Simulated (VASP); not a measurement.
# P in VASP: single point with PBE+D4

Aim: the single point of P with PBE+D4.

Program: VASP 6.6.1. These are calculated values, not measurements. Logs are shortened: lines on timing, memory, paths and dates and some standing lists are left out, and cuts for length are marked.

## 1. The cell of the first run

The cell holds a slab with vacuum, 20 atoms: a = 4.374 Å, b = 3.313 Å, c = 39.076 Å, α = 90.00°, β = 90.00°, γ = 90.00°.

## 2. Single point, PBE+D4

INCAR

```
  PREC = Accurate
  ENCUT = 520
  EDIFF = 1E-6
  ISMEAR = 0
  SIGMA = 0.02
  LREAL = Auto
  LASPH = T
  NELM = 100
  ALGO = Normal
  ISIF = 2
  LWAVE = F
  LCHARG = T
  GGA = PE
  IVDW = 13
  LELF = T
  LVHAR = T
  NBANDS = 66
```

KPOINTS

```
regular mesh
0
Gamma
  8 10 1
```

POSCAR

```
P
1.0
    4.3740000000      0.0000000000      0.0000000000
    0.0000000000      3.3130000000      0.0000000000
    0.0000000000      0.0000000000     39.0757892800
P
20
Direct
    0.9196519208      0.0000000000      0.2115207223
    0.5803480792      0.5000000000      0.2115207223
    0.4204641548      0.5000000000      0.2662060387
    0.0795358452      0.0000000000      0.2662060387
    0.9204885012      0.5000000000      0.3418991023
    0.5795114988      0.0000000000      0.3418991023
    0.4205507981      0.0000000000      0.3967098565
    0.0794492019      0.5000000000      0.3967098565
    0.9204167312      0.0000000000      0.4725580285
    0.5795832688      0.5000000000      0.4725580285
    0.4204167312      0.5000000000      0.5274419715
    0.0795832688      0.0000000000      0.5274419715
    0.9205507981      0.5000000000      0.6032901435
    0.5794492019      0.0000000000      0.6032901435
    0.4204885012      0.0000000000      0.6581008977
    0.0795114988      0.5000000000      0.6581008977
    0.9204641548      0.0000000000      0.7337939613
    0.5795358452      0.5000000000      0.7337939613
    0.4196519208      0.5000000000      0.7884792777
    0.0803480792      0.0000000000      0.7884792777
```

Potentials or basis: VASP PAW PBE potentials, release 64 (P).

Started as:

```bash
cat potpaw_PBE.64/P/POTCAR > POTCAR
mpirun -np 1 vasp_std > vasp.out
```

OUTCAR:

```text
PREC = Accurate
   ENCUT = 520
   EDIFF = 1E-6
   ISMEAR = 0
   LREAL = Auto
   LASPH = T
   NELM = 100
   ISIF = 2
   GGA = PE
   IVDW = 13

 ion  position               nearest neighbor table
   1  0.920  0.000  0.212-   2 2.22   2 2.22   4 2.25
   2  0.580  0.500  0.212-   1 2.22   1 2.22   3 2.25
   3  0.420  0.500  0.266-   4 2.23   4 2.23   2 2.25
   4  0.080  0.000  0.266-   3 2.23   3 2.23   1 2.25
   5  0.920  0.500  0.342-   6 2.23   6 2.23   8 2.25
   6  0.580  0.000  0.342-   5 2.23   5 2.23   7 2.25
[... 12 lines left out ...]
  19  0.420  0.500  0.788-  20 2.22  20 2.22  18 2.25
  20  0.080  0.000  0.788-  19 2.22  19 2.22  17 2.25

  LATTYP: Found a simple orthorhombic cell.
 ALAT       =     3.3130000000
 B/A-ratio  =     1.3202535466
 C/A-ratio  =    11.7946843586

  Lattice vectors:

 A1 = (   0.0000000000,  -3.3130000000,   0.0000000000)
 A2 = (   4.3740000000,   0.0000000000,   0.0000000000)
 A3 = (   0.0000000000,   0.0000000000,  39.0757892800)

Analysis of symmetry for initial positions (statically):
=====================================================================
 Subroutine PRICEL returns:
 Original cell was already a primitive cell.

 Routine SETGRP: Setting up the symmetry group for a
 simple orthorhombic supercell.

 Subroutine GETGRP returns: Found  8 space group operations
 (whereof  4 operations were pure point group operations)
 out of a pool of  8 trial point group operations.

The static configuration has the point symmetry C_2h.
 The point group associated with its full space group is D_2h.

Analysis of symmetry for dynamics (positions and initial velocities):
=====================================================================
 Subroutine PRICEL returns:
 Original cell was already a primitive cell.

 Routine SETGRP: Setting up the symmetry group for a
 simple orthorhombic supercell.

 Subroutine GETGRP returns: Found  8 space group operations
 (whereof  4 operations were pure point group operations)
 out of a pool of  8 trial point group operations.

The dynamic configuration has the point symmetry C_2h.
 The point group associated with its full space group is D_2h.

 Subroutine INISYM returns: Found  8 space group operations
 (whereof  4 operations are pure point group operations),
 and found     1 'primitive' translations

----------------------------------------------------------------------------------------

                                     Primitive cell

  volume of cell :     566.2497

  direct lattice vectors                    reciprocal lattice vectors
     4.374000000  0.000000000  0.000000000     0.228623685  0.000000000  0.000000000
     0.000000000  3.313000000  0.000000000     0.000000000  0.301841232  0.000000000
     0.000000000  0.000000000 39.075789280     0.000000000  0.000000000  0.025591294

  length of vectors
     4.374000000  3.313000000 39.075789280     0.228623685  0.301841232  0.025591294

  position of ions in fractional coordinates (direct lattice)
     0.919651921  0.000000000  0.211520722
     0.580348079  0.500000000  0.211520722
     0.420464155  0.500000000  0.266206039
     0.079535845  0.000000000  0.266206039
     0.920488501  0.500000000  0.341899102
     0.579511499  0.000000000  0.341899102
[... 12 lines left out ...]
     0.419651921  0.500000000  0.788479278
     0.080348079  0.000000000  0.788479278

  ion indices of the primitive-cell ions
   primitive index   ion index
                 1           1
                 2           2
                 3           3
                 4           4
                 5           5
                 6           6
[... 12 lines left out ...]
                19          19
                20          20

----------------------------------------------------------------------------------------

 KPOINTS: regular mesh

Automatic generation of k-mesh.
 Grid dimensions read from file:
 generate k-points for:    8   10    1

 Generating k-lattice:

  Cartesian coordinates                     Fractional coordinates (reciprocal lattice)
     0.028577961  0.000000000  0.000000000     0.125000000  0.000000000  0.000000000
     0.000000000  0.030184123  0.000000000     0.000000000  0.100000000  0.000000000
     0.000000000  0.000000000  0.025591294     0.000000000  0.000000000  1.000000000

  Length of vectors
     0.028577961  0.030184123  0.025591294

  Shift w.r.t. Gamma in fractional coordinates (k-lattice)
     0.000000000  0.000000000  0.000000000

 Subroutine IBZKPT returns following result:
 ===========================================

 Found     30 irreducible k-points:

 Following reciprocal coordinates:
            Coordinates               Weight
  0.000000  0.000000  0.000000      1.000000
  0.125000  0.000000  0.000000      2.000000
  0.250000  0.000000  0.000000      2.000000
  0.375000  0.000000  0.000000      2.000000
  0.500000  0.000000  0.000000      1.000000
  0.000000  0.100000  0.000000      2.000000
[... 16 lines left out ...]
  0.250000  0.400000  0.000000      4.000000
  0.375000  0.400000  0.000000      4.000000
 [... further k-points ...]
   k-points           NKPTS =     30   k-points in BZ     NKDIM =     30   number of bands    NBANDS=     66
   number of dos      NEDOS =    301   number of ions     NIONS =     20
   total plane-waves  NPLWV = 296352
   dimension x,y,z NGX =    36 NGY =   28 NGZ =  294
   dimension x,y,z NGXF=    72 NGYF=   56 NGZF=  588
   ions per type =              20
   NGX,Y,Z   is equivalent  to a cutoff of  13.68, 14.05, 12.51 a.u.
   NGXF,Y,Z  is equivalent  to a cutoff of  27.37, 28.10, 25.02 a.u.
 SYSTEM =  unknown system
   PREC   = accura    normal or accurate (medium, high low for compatibility)
   ISTART =      0    job   : 0-new  1-cont  2-samecut
   ICHARG =      2    charge: 1-file 2-atom 10-const
   ISPIN  =      1    spin polarized calculation?
   LNONCOLLINEAR =      F non collinear calculations
   LSORBIT =      F    spin-orbit coupling
   LASPH  =      T    aspherical Exc in radial PAW
   ENCUT  =  520.0 eV  38.22 Ry    6.18 a.u.   8.13  6.16 72.66*2*pi/ulx,y,z
   NELM   =    100;   NELMIN=  2; NELMDL= -5     # of ELM steps
   EDIFF  = 0.1E-05   stopping-criterion for ELM
   LREAL  =      T    real-space projection
   EDIFFG = 0.1E-04   stopping-criterion for IOM
   NSW    =      0    number of steps for IOM
   IBRION =     -1    ionic relax: 0-MD 1-quasi-New 2-CG
   NFREE  =      0    steps in history (QN), initial steepest desc. (CG)
   ISIF   =      2    stress and relaxation
   ISYM   =      2    0-nonsym 1-usesym 2-fastsym
   POTIM  = 0.5000    time-step for ionic-motion
   TEBEG  =    0.0;   TEEND  =   0.0 temperature during run
   PSTRESS=    0.0 pullay stress
   NELECT =     100.0000    total number of electrons
   NUPDOWN=      -1.0000    fix difference up-down
   EMIN   =  10.00;   EMAX   =-10.00  energy-range for DOS
   EFERMI =   0.00;   METHOD = LEGACY
   ISMEAR =     0;   SIGMA  =   0.02  broadening in eV -4-tet -1-fermi 0-gaus
   EFERMI_NEDOS =   21; number of points for ismear=-14 and -15
   IALGO  =     38    algorithm
   IMIX   =      4    mixing-type and parameters
     AMIX     =   0.40;   BMIX     =  1.00
     AMIX_MAG =   1.60;   BMIX_MAG =  1.00
  volume/ion in A,a.u.               =      28.31       191.06
  Fermi-wavevector in a.u.,A,eV,Ry     =   0.918485  1.735685 11.478080  0.843615
  Thomas-Fermi vector in A             =   2.043572
   LORBIT       =      0    0 simple, 1 ext, 2 COOP (PROOUT), +10 PAW based schemes
   GGA     = PE    functional components
   LHFCALC =     F    Hartree Fock is set to
   AEXX    =    0.0000 exact exchange contribution
   IVDW    =    13    specifies the selected vdW correction
   LEPSILON=     F    determine dielectric tensor
   LRPA    =     F    only Hartree local field effects (RPA)
 non-spin polarized calculation
 Gauss-broadening in eV      SIGMA  =   0.02
  energy-cutoff  :      520.00
  volume of cell :      566.25
 maximum number of plane-waves:     15332
 NGX is ok and might be reduce to    36

 number of electron     100.0000000 magnetization

 number of electron      99.9999992 magnetization

 Free energy of the ion-electron system (eV)
  ---------------------------------------------------
  ext. energy  EPLUGINS =         0.00000000
  ---------------------------------------------------
  free energy    TOTEN  =      -107.18920796 eV

  energy without entropy =     -107.18853213  energy(sigma->0) =     -107.18887004

 E-fermi :   3.0527     XC(G=0):  -6.8342

 val. band max:        3.0472877219   @ k =   0.0000   0.1000   0.0000
 cond. band min:       3.0665317521   @ k =   0.0000   0.0000   0.0000
 fundamental gap:      0.0192440302
 Fermi energy:         3.0527396169

 k-point     1 :       0.0000    0.0000    0.0000
  band No.  band energies     occupation
      1     -12.8756      2.00000
      2     -12.8023      2.00000
      3     -12.7191      2.00000
      4     -12.6304      2.00000
      5     -12.5897      2.00000
      6     -10.4473      2.00000
[... 54 lines left out ...]
     61       4.8987      0.00000
     62       5.0502      0.00000

 k-point     2 :       0.1250    0.0000    0.0000
  band No.  band energies     occupation
      1     -12.7849      2.00000
      2     -12.7125      2.00000
      3     -12.6308      2.00000
      4     -12.5436      2.00000
      5     -12.5041      2.00000
      6     -10.4747      2.00000
[... 54 lines left out ...]
     61       4.7953      0.00000
     62       4.9171      0.00000

 k-point     3 :       0.2500    0.0000    0.0000
  band No.  band energies     occupation
      1     -12.5171      2.00000
      2     -12.4479      2.00000
      3     -12.3714      2.00000
      4     -12.2892      2.00000
      5     -12.2541      2.00000
      6     -10.6093      2.00000
[... 1354 lines left out ...]
     61       5.1732      0.00000
     62       5.2421      0.00000

 k-point    24 :       0.3750    0.4000    0.0000
  band No.  band energies     occupation
      1     -10.3419      2.00000
      2     -10.2868      2.00000
      3     -10.2308      2.00000
      4     -10.1692      2.00000
      5     -10.1508      2.00000
      6      -9.4501      2.00000
[... 54 lines left out ...]
     61       5.5323      0.00000
     62       5.5632      0.00000

 [... further k-points ...]

 [bands above 62 left out]

------------------------ aborting loop because EDIFF is reached ----------------------------------------

  DFT-D4 for vdW energy calculation

  Edisp (eV):   -7.50512

  FORCE on cell =-STRESS in cart. coord.  units (eV):
  Direction    XX          YY          ZZ          XY          YZ          ZX
  --------------------------------------------------------------------------------------
  -------------------------------------------------------------------------------------
  Total      -4.08577    -3.69468    -0.79327     0.00000     0.00000     0.00000
  in kB     -11.56051   -10.45394    -2.24451     0.00000     0.00000     0.00000
  external pressure =       -8.09 kB  Pullay stress =        0.00 kB

 VOLUME and BASIS-vectors are now :
 -----------------------------------------------------------------------------
  energy-cutoff  :      520.00
  volume of cell :      566.25
      direct lattice vectors                 reciprocal lattice vectors
     4.374000000  0.000000000  0.000000000     0.228623685  0.000000000  0.000000000
     0.000000000  3.313000000  0.000000000     0.000000000  0.301841232  0.000000000
     0.000000000  0.000000000 39.075789280     0.000000000  0.000000000  0.025591294

 POSITION                                       TOTAL-FORCE (eV/Angst)
 -----------------------------------------------------------------------------------
      4.02256      0.00000      8.26534        -0.036582      0.000000      0.037105
      2.53844      1.65650      8.26534         0.036582     -0.000000      0.037105
      1.83911      1.65650     10.40221        -0.040864      0.000000     -0.047760
      0.34789      0.00000     10.40221         0.040864     -0.000000     -0.047760
      4.02622      1.65650     13.35998        -0.043527      0.000000      0.043074
      2.53478      0.00000     13.35998         0.043527      0.000000      0.043074
[... 12 lines left out ...]
      1.83556      1.65650     30.81045        -0.036582      0.000000     -0.037105
      0.35144      0.00000     30.81045         0.036582     -0.000000     -0.037105
 -----------------------------------------------------------------------------------
    total drift:                               -0.000000     -0.000000      0.000000

  FREE ENERGIE OF THE ION-ELECTRON SYSTEM (eV)
  ---------------------------------------------------
  free  energy   TOTEN  =      -114.6943306064 eV

  energy  without entropy=     -114.6936547796  energy(sigma->0) =     -114.69399269
```

Run time: 26 min. Hardware: 1 thread of AMD EPYC 9R45 (Zen 5), shared host; peak memory 0.96 GiB.

Results:

```
Free energy                : -114.6943 eV
Largest force              : 0.065 eV/Å
Band gap on the k mesh     : zero (bands 50 and 51 overlap by 0.02 eV)
Dispersion energy per atom : -0.375 eV
```

Forces in eV/Å, atoms in the order of the input:
```
P   -0.037  0.000  0.037
P    0.037  0.000  0.037
P   -0.041  0.000 -0.048
P    0.041  0.000 -0.048
P   -0.044  0.000  0.043
P    0.044  0.000  0.043
P   -0.041  0.000 -0.046
P    0.041  0.000 -0.046
P   -0.045  0.000  0.047
P    0.045  0.000  0.047
P   -0.045  0.000 -0.047
P    0.045  0.000 -0.047
P   -0.041  0.000  0.046
P    0.041  0.000  0.046
P   -0.044  0.000 -0.043
P    0.044  0.000 -0.043
P   -0.041  0.000  0.048
P    0.041  0.000  0.048
P   -0.037  0.000 -0.037
P    0.037  0.000 -0.037
```

Caveat: there is no dipole correction, which matters where the two faces differ.
